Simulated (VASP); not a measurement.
TaMo2C3:

```xyz
6
Lattice="4.2940 0.0000 0.0000 0.0000 4.2940 0.0000 0.0000 0.0000 5.7565" Properties=species:S:1:pos:R:3 pbc="T T T"
Ta    2.1470    2.1470    3.2809
Mo    0.0000    0.0000    3.4002
Mo    2.1470    2.1470    0.3506
C     0.0000    0.0000    1.8312
C     0.0000    2.1470    4.0140
C     2.1470    0.0000    4.0140
```

The cell was generated, and may not be a known phase.

| Item | Value |
| --- | --- |
| Program | VASP 6.6.1 |
| Task | relaxation of cell and atoms |
| Functional | PBE |
| Potentials or basis | VASP PAW PBE potentials, release 64 (Ta_pv, Mo_sv, C) |
| Cutoff | 600 eV |
| k mesh | 4 × 4 × 4 |
| Occupations | gaussian, width 0.1 eV |
| Spin | no spin polarisation |

At the start: pressure -9.3 GPa; volume 17.69 Å³/atom.

Task: How do energy, volume and symmetry change on relaxing?

Result: Over 32 steps the energy falls by 952.4 meV/atom and the volume is 12.81 Å³/atom (-27.6 %); space group P4mm (No. 99, to 0.1 Å) before and after.

Step by step:
```csv
step,energy change (eV),largest force (eV/Å),pressure (GPa),volume (Å³)
1,0.0000,13.6255,-9.29,106.14
2,-0.8972,3.9861,5.81,90.39
3,-0.8981,4.0177,6.24,90.31
4,-2.8674,3.4280,-22.05,95.27
5,-2.9987,3.3675,-25.19,96.19
6,-4.0752,1.6019,-21.29,91.69
7,-4.2378,0.9175,-16.47,89.45
8,-4.2413,0.8088,-17.48,89.82
9,-4.7871,0.7453,-11.96,85.92
10,-5.1522,1.5095,-1.72,80.99
11,-5.1664,1.9299,1.72,79.71
12,-5.2728,1.5669,1.52,79.51
13,-5.4624,1.0354,1.24,78.86
14,-5.4794,0.7522,1.30,78.56
15,-5.5129,0.5884,-0.62,79.11
16,-5.5187,0.6529,-1.72,79.46
17,-5.5444,0.3975,-0.95,78.88
18,-5.5631,0.7703,0.78,77.85
19,-5.5870,0.5451,0.21,77.71
20,-5.6414,0.7881,-1.20,77.29
21,-5.5868,1.4047,-1.70,76.43
22,-5.6494,0.8543,-1.67,77.03
23,-5.6617,0.8251,-0.96,76.72
24,-5.6703,0.7234,0.49,76.18
25,-5.6816,0.6225,0.37,76.29
26,-5.7050,0.2939,0.09,76.62
27,-5.7010,0.7303,-0.12,77.27
28,-5.7119,0.2785,-0.05,76.90
29,-5.7135,0.1026,-0.05,76.91
30,-5.7137,0.0810,-0.05,76.91
31,-5.7139,0.0520,0.09,76.89
32,-5.7141,0.0220,0.34,76.86
```

Final structure:
```
Ta Mo C
1.0
     3.78545    0.00000    0.00000
     0.00000    3.78545    0.00000
     0.00000    0.00000    5.36370
Ta Mo C
1 2 3
Direct
  0.50000 0.50000 0.49066
  0.00000 0.00000 0.83327
  0.50000 0.50000 0.99081
  0.00000 0.00000 0.19715
  0.00000 0.50000 0.71117
  0.50000 0.00000 0.71117
```

Caveat: the k points lie up to 0.41 Å⁻¹ apart in the final cell, too coarse for converged energies and pressures of a metal; the volume moved by over 15 % at a fixed basis, so the end points are rough; an odd number of electrons without spin polarisation forces a metal; a magnetic or distorted state may lie lower.

The PBE cell relaxation behind this (6 atoms in its input) took 38 min of wall time on one MPI rank of AMD EPYC 7R43 (Zen 3). The command was `mpirun -np 1 vasp_std > vasp.out`. The host was shared with other jobs, which can slow a run.
